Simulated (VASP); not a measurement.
# CoW3 (Fm-3m) in VASP: further runs

CoW3 is run at these levels: PBE; tasks: single point.

All numbers are computed with VASP 6.6.1; they aren't measurements. Logs are shortened: lines on timing, memory, paths and dates and some standing lists are left out, and cuts for length are marked.

### Step 1. The cell of the first run

The structure is cubic, space group Fm-3m (No. 225). The conventional cell has a = 6.213 Å, b = 6.213 Å, c = 6.213 Å, α = 90.00°, β = 90.00°, γ = 90.00°. Within 3.5 Å of W (site symmetry -43m) lie 10 W at 2.69 to 3.11 Å and 4 Co at 2.69 Å. Within 3.5 Å of W (site symmetry m-3m) lie 8 W at 2.69 Å and 6 Co at 3.11 Å. Co (site symmetry m-3m) has 14 W at 2.69 to 3.11 Å within 3.5 Å.

### Step 2. Single point, PBE, collinear spin

Contents of INCAR:

```
SYSTEM = CoW3
PREC = Accurate
ENCUT = 520
EDIFF = 1E-6
ISMEAR = 0
SIGMA = 0.1
LREAL = .FALSE.
LASPH = .TRUE.
NELM = 150
ALGO = Normal
ISIF = 2
LWAVE = .FALSE.
LCHARG = .FALSE.
ISPIN = 2
MAGMOM = 0.19 0.19 0 1.5
LORBIT = 11
LMAXMIX = 4
GGA = PE
NBANDS = 38
```

Contents of KPOINTS:

```
Automatic mesh
0
G
  12 12 12
  0 0 0
```

Contents of POSCAR:

```
CoW3
1.0
    0.0000000000      3.1063930068      3.1063930068
    3.1063930068      0.0000000000      3.1063930068
    3.1063930068      3.1063930068      0.0000000000
W Co
3 1
Direct
    0.2500000000      0.2500000000      0.2500000000
    0.7500000000      0.7500000000      0.7500000000
    0.5000000000      0.5000000000      0.5000000000
    0.0000000000      0.0000000000      0.0000000000
```

Potentials or basis: VASP PAW PBE potentials, release 64 (W_sv, Co).

Command:

```
$ cat potpaw_PBE.64/W_sv/POTCAR potpaw_PBE.64/Co/POTCAR > POTCAR
$ mpirun -np 1 vasp_std > vasp.out
```

OUTCAR:

```text
SYSTEM = CoW3
   PREC = Accurate
   ENCUT = 520
   EDIFF = 1E-6
   ISMEAR = 0
   LREAL = .FALSE.
   LASPH = .TRUE.
   NELM = 150
   ISIF = 2
   ISPIN = 2
   LORBIT = 11
   GGA = PE

 ion  position               nearest neighbor table
   1  0.250  0.250  0.250-   3 2.69   4 2.69   4 2.69   4 2.69   4 2.69   3 2.69   3 2.69   3 2.69
                             2 3.11   2 3.11   2 3.11   2 3.11   2 3.11   2 3.11
   2  0.750  0.750  0.750-   3 2.69   4 2.69   3 2.69   3 2.69   3 2.69   4 2.69   4 2.69   4 2.69
                             1 3.11   1 3.11   1 3.11   1 3.11   1 3.11   1 3.11
   3  0.500  0.500  0.500-   1 2.69   2 2.69   1 2.69   1 2.69   1 2.69   2 2.69   2 2.69   2 2.69
                             4 3.11   4 3.11   4 3.11   4 3.11   4 3.11   4 3.11
   4  0.000  0.000  0.000-   1 2.69   2 2.69   2 2.69   2 2.69   2 2.69   1 2.69   1 2.69   1 2.69
                             3 3.11   3 3.11   3 3.11   3 3.11   3 3.11   3 3.11

  LATTYP: Found a face centered cubic cell.
 ALAT       =     6.2127860136

  Lattice vectors:

 A1 = (   0.0000000000,   3.1063930068,   3.1063930068)
 A2 = (   3.1063930068,   0.0000000000,   3.1063930068)
 A3 = (   3.1063930068,   3.1063930068,   0.0000000000)

Analysis of symmetry for initial positions (statically):
=====================================================================
 Subroutine PRICEL returns:
 Original cell was already a primitive cell.

 Routine SETGRP: Setting up the symmetry group for a
 face centered cubic supercell.

 Subroutine GETGRP returns: Found 48 space group operations
 (whereof 48 operations were pure point group operations)
 out of a pool of 48 trial point group operations.

The static configuration has the point symmetry O_h .

Analysis of symmetry for dynamics (positions and initial velocities):
=====================================================================
 Subroutine PRICEL returns:
 Original cell was already a primitive cell.

 Routine SETGRP: Setting up the symmetry group for a
 face centered cubic supercell.

 Subroutine GETGRP returns: Found 48 space group operations
 (whereof 48 operations were pure point group operations)
 out of a pool of 48 trial point group operations.

The dynamic configuration has the point symmetry O_h .

Analysis of structural, dynamic, and magnetic symmetry:
=====================================================================
 Subroutine PRICEL returns:
 Original cell was already a primitive cell.

 Routine SETGRP: Setting up the symmetry group for a
 face centered cubic supercell.

 Subroutine GETGRP returns: Found 48 space group operations
 (whereof 48 operations were pure point group operations)
 out of a pool of 48 trial point group operations.

The overall configuration has the point symmetry O_h .

 Subroutine INISYM returns: Found 48 space group operations
 (whereof 48 operations are pure point group operations),
 and found     1 'primitive' translations

----------------------------------------------------------------------------------------

                                     Primitive cell

  volume of cell :      59.9514

  direct lattice vectors                    reciprocal lattice vectors
     0.000000000  3.106393007  3.106393007    -0.160958385  0.160958385  0.160958385
     3.106393007  0.000000000  3.106393007     0.160958385 -0.160958385  0.160958385
     3.106393007  3.106393007  0.000000000     0.160958385  0.160958385 -0.160958385

  length of vectors
     4.393103120  4.393103120  4.393103120     0.278788100  0.278788100  0.278788100

  position of ions in fractional coordinates (direct lattice)
     0.250000000  0.250000000  0.250000000
     0.750000000  0.750000000  0.750000000
     0.500000000  0.500000000  0.500000000
     0.000000000  0.000000000  0.000000000

  ion indices of the primitive-cell ions
   primitive index   ion index
                 1           1
                 2           2
                 3           3
                 4           4

----------------------------------------------------------------------------------------

 KPOINTS: Automatic mesh

Automatic generation of k-mesh.
 Grid dimensions read from file:
 generate k-points for:   12   12   12

 Generating k-lattice:

  Cartesian coordinates                     Fractional coordinates (reciprocal lattice)
[... 21 lines left out ...]
  0.333333  0.000000  0.000000      8.000000
  0.416667  0.000000  0.000000      8.000000
[... 16 lines left out ...]
  0.500000  0.166667  0.000000     24.000000
 -0.416667  0.166667  0.000000     24.000000
 [... further k-points ...]
   k-points           NKPTS =     72   k-points in BZ     NKDIM =     72   number of bands    NBANDS=     38
   number of dos      NEDOS =    301   number of ions     NIONS =      4
   total plane-waves  NPLWV =  46656
   dimension x,y,z NGX =    36 NGY =   36 NGZ =   36
   dimension x,y,z NGXF=    72 NGYF=   72 NGZF=   72
   ions per type =               3   1
   NGX,Y,Z   is equivalent  to a cutoff of  13.62, 13.62, 13.62 a.u.
   NGXF,Y,Z  is equivalent  to a cutoff of  27.25, 27.25, 27.25 a.u.
 SYSTEM =  CoW3
   PREC   = accura    normal or accurate (medium, high low for compatibility)
   ISTART =      0    job   : 0-new  1-cont  2-samecut
   ICHARG =      2    charge: 1-file 2-atom 10-const
   ISPIN  =      2    spin polarized calculation?
   LNONCOLLINEAR =      F non collinear calculations
   LSORBIT =      F    spin-orbit coupling
   LASPH  =      T    aspherical Exc in radial PAW
   ENCUT  =  520.0 eV  38.22 Ry    6.18 a.u.   8.17  8.17  8.17*2*pi/ulx,y,z
   NELM   =    150;   NELMIN=  2; NELMDL= -5     # of ELM steps
   EDIFF  = 0.1E-05   stopping-criterion for ELM
   LREAL  =      F    real-space projection
   EDIFFG = 0.1E-04   stopping-criterion for IOM
   NSW    =      0    number of steps for IOM
   IBRION =     -1    ionic relax: 0-MD 1-quasi-New 2-CG
   NFREE  =      0    steps in history (QN), initial steepest desc. (CG)
   ISIF   =      2    stress and relaxation
   ISYM   =      2    0-nonsym 1-usesym 2-fastsym
   POTIM  = 0.5000    time-step for ionic-motion
   TEBEG  =    0.0;   TEEND  =   0.0 temperature during run
   PSTRESS=    0.0 pullay stress
   NELECT =      51.0000    total number of electrons
   NUPDOWN=      -1.0000    fix difference up-down
   EMIN   =  10.00;   EMAX   =-10.00  energy-range for DOS
   EFERMI =   0.00;   METHOD = LEGACY
   ISMEAR =     0;   SIGMA  =   0.10  broadening in eV -4-tet -1-fermi 0-gaus
   EFERMI_NEDOS =   21; number of points for ismear=-14 and -15
   IALGO  =     38    algorithm
   IMIX   =      4    mixing-type and parameters
     AMIX     =   0.40;   BMIX     =  1.00
     AMIX_MAG =   1.60;   BMIX_MAG =  1.00
  volume/ion in A,a.u.               =      14.99       101.14
  Fermi-wavevector in a.u.,A,eV,Ry     =   1.551191  2.931325 32.738232  2.406192
  Thomas-Fermi vector in A             =   2.655746
   LORBIT       =     11    0 simple, 1 ext, 2 COOP (PROOUT), +10 PAW based schemes
   GGA     = PE    functional components
   LHFCALC =     F    Hartree Fock is set to
   AEXX    =    0.0000 exact exchange contribution
   IVDW    =     0    specifies the selected vdW correction
   LEPSILON=     F    determine dielectric tensor
   LRPA    =     F    only Hartree local field effects (RPA)
 spin polarized calculation
 Gauss-broadening in eV      SIGMA  =   0.10
  energy-cutoff  :      520.00
  volume of cell :       59.95
 maximum number of plane-waves:      1639
 NGX is ok and might be reduce to    36

 number of electron      50.9999997 magnetization       1.5608076

 Free energy of the ion-electron system (eV)
  ---------------------------------------------------
  ext. energy  EPLUGINS =         0.00000000
  ---------------------------------------------------
  free energy    TOTEN  =       -44.93593506 eV

  energy without entropy =      -44.91225025  energy(sigma->0) =      -44.92409266

 E-fermi :  10.8659     XC(G=0): -13.4390

 val. band max:       10.8612305621   @ k =  -0.2500   0.3333   0.0833
 cond. band min:      10.8684953012   @ k =   0.1667   0.1667   0.0000
 fundamental gap:      0.0072647391
 Fermi energy:        10.8658632253

 spin component 1

 k-point     1 :       0.0000    0.0000    0.0000
  band No.  band energies     occupation
      1     -63.3757      1.00000
      2     -63.3208      1.00000
      3     -62.8416      1.00000
      4     -27.7008      1.00000
      5     -27.7008      1.00000
      6     -27.7008      1.00000
[... 949 lines left out ...]
     36      18.2173      0.00000
     37      19.6567      0.00000

 [... further k-points ...]

 spin component 2

 k-point     1 :       0.0000    0.0000    0.0000
  band No.  band energies     occupation
      1     -63.3091      1.00000
      2     -63.2517      1.00000
      3     -62.8330      1.00000
      4     -27.6367      1.00000
      5     -27.6367      1.00000
      6     -27.6367      1.00000
[... 949 lines left out ...]
     36      18.3434      0.00000
     37      19.8439      0.00000

 [... further k-points ...]

 [bands above 37 left out]

------------------------ aborting loop because EDIFF is reached ----------------------------------------

  FORCE on cell =-STRESS in cart. coord.  units (eV):
  Direction    XX          YY          ZZ          XY          YZ          ZX
  --------------------------------------------------------------------------------------
  -------------------------------------------------------------------------------------
  Total        0.1141716      0.1141716      0.1141716     -0.0000000     -0.0000000      0.0000000
  in kB        3.0511903      3.0511903      3.0511903     -0.0000000     -0.0000000      0.0000000
  external PRESSURE =       3.0511903 kB  Pullay stress =       0.0000000 kB

 VOLUME and BASIS-vectors are now :
 -----------------------------------------------------------------------------
  energy-cutoff  :      520.00
  volume of cell :       59.95
      direct lattice vectors                 reciprocal lattice vectors
     0.000000000  3.106393007  3.106393007    -0.160958385  0.160958385  0.160958385
     3.106393007  0.000000000  3.106393007     0.160958385 -0.160958385  0.160958385
     3.106393007  3.106393007  0.000000000     0.160958385  0.160958385 -0.160958385

 POSITION                                       TOTAL-FORCE (eV/Angst)
 -----------------------------------------------------------------------------------
      1.55320      1.55320      1.55320         0.000000      0.000000     -0.000000
      4.65959      4.65959      4.65959        -0.000000     -0.000000      0.000000
      3.10639      3.10639      3.10639        -0.000000     -0.000000     -0.000000
      0.00000      0.00000      0.00000        -0.000000     -0.000000     -0.000000
 -----------------------------------------------------------------------------------
    total drift:                                0.000000      0.000000      0.000000

  FREE ENERGIE OF THE ION-ELECTRON SYSTEM (eV)
  ---------------------------------------------------
  free  energy   TOTEN  =       -44.9359350607 eV

  energy  without entropy=      -44.9122502494  energy(sigma->0) =      -44.92409266

 total charge

# of ion       s       p       d       tot
------------------------------------------
    1        2.396   6.318   3.284  11.998
    2        2.396   6.318   3.284  11.998
    3        2.447   6.307   3.474  12.227
    4        0.445   0.534   7.243   8.222
--------------------------------------------------
tot          7.685  19.478  17.284  44.447

 magnetization (x)

# of ion       s       p       d       tot
------------------------------------------
    1       -0.001   0.000   0.143   0.143
    2       -0.001   0.000   0.143   0.143
    3        0.010   0.011   0.003   0.025
    4        0.003   0.000   1.230   1.234
--------------------------------------------------
tot          0.012   0.012   1.520   1.544
```

It took 7.4 min on 1 thread of Intel Xeon Platinum 8488C (Sapphire Rapids), shared host; peak memory 0.4 GiB.

Results:

* Free energy: -44.9359 eV
* Pressure: 0.3 GPa
* Net moment: 1.56 μB per cell
* Site moments: W +0.14, +0.03 (each value once); Co +1.23 μB
* Valence electrons inside the program's atomic spheres: W 12.00, 12.23 (each value once); Co 8.22

Caveat: spin-orbit coupling is left out, which moves the levels of the heavy elements.

### Step 3. Single point, PBE, collinear spin, ferromagnetic start

Contents of INCAR:

```
PREC = Accurate
ENCUT = 520
EDIFF = 1E-7
ISMEAR = 0
SIGMA = 0.1
LREAL = F
LASPH = T
NELM = 150
ALGO = Normal
ISIF = 2
LWAVE = F
LCHARG = F
ISPIN = 2
MAGMOM = 0 0 0 0.5
LORBIT = 11
LMAXMIX = 4
GGA = PE
NBANDS = 38
```

Contents of KPOINTS:

```
Automatic mesh
0
Gamma
  12 12 12
```

POSCAR is that of step 2.

Potentials or basis: VASP PAW PBE potentials, release 64 (W_sv, Co).

Command:

```
$ cat potpaw_PBE.64/W_sv/POTCAR potpaw_PBE.64/Co/POTCAR > POTCAR
$ mpirun -np 1 vasp_std > vasp.out
```

Wall time 14 min (1 thread of Intel Xeon 8481C, shared host); peak memory 0.4 GiB.

The run converged. Its results:

```yaml
Free_energy: -44.8267 eV
Pressure: -1.5 GPa
Net_moment: 0.00 μB per cell
Valence_electrons_inside_the_program's_atomic_spheres: W 11.99, 12.22 (each value once); Co 8.26
```

Levels at points of the mesh, in eV from the Fermi level:
Spin up:
| k point | band 22 | band 23 | band 24 | band 25 | band 26 | band 27 | band 28 | band 29 | band 30 | band 31 |
| --- | --- | --- | --- | --- | --- | --- | --- | --- | --- | --- |
| (0.00, 0.00, 0.00) | -1.43 | -1.43 | -1.43 | -0.30 | -0.30 | 3.10 | 3.10 | 3.43 | 3.43 | 3.43 |
| (0.50, 0.00, 0.00) | -2.76 | -2.50 | -2.50 | 0.19 | 0.19 | 0.95 | 0.95 | 1.28 | 2.74 | 2.74 |
| (0.50, 0.50, 0.00) | -1.20 | -0.66 | -0.56 | -0.56 | -0.31 | 0.77 | 0.77 | 0.94 | 1.76 | 2.34 |
Spin down:
```tsv
k point	band 23	band 24	band 25	band 26	band 27	band 28	band 29	band 30
(0.00, 0.00, 0.00)	-1.43	-1.43	-0.30	-0.30	3.10	3.10	3.43	3.43
(0.50, 0.00, 0.00)	-2.50	-2.50	0.19	0.19	0.95	0.95	1.28	2.74
(0.50, 0.50, 0.00)	-0.66	-0.56	-0.56	-0.31	0.77	0.77	0.94	1.76
```

Caveat: spin-orbit coupling is left out, which moves the levels of the heavy elements.
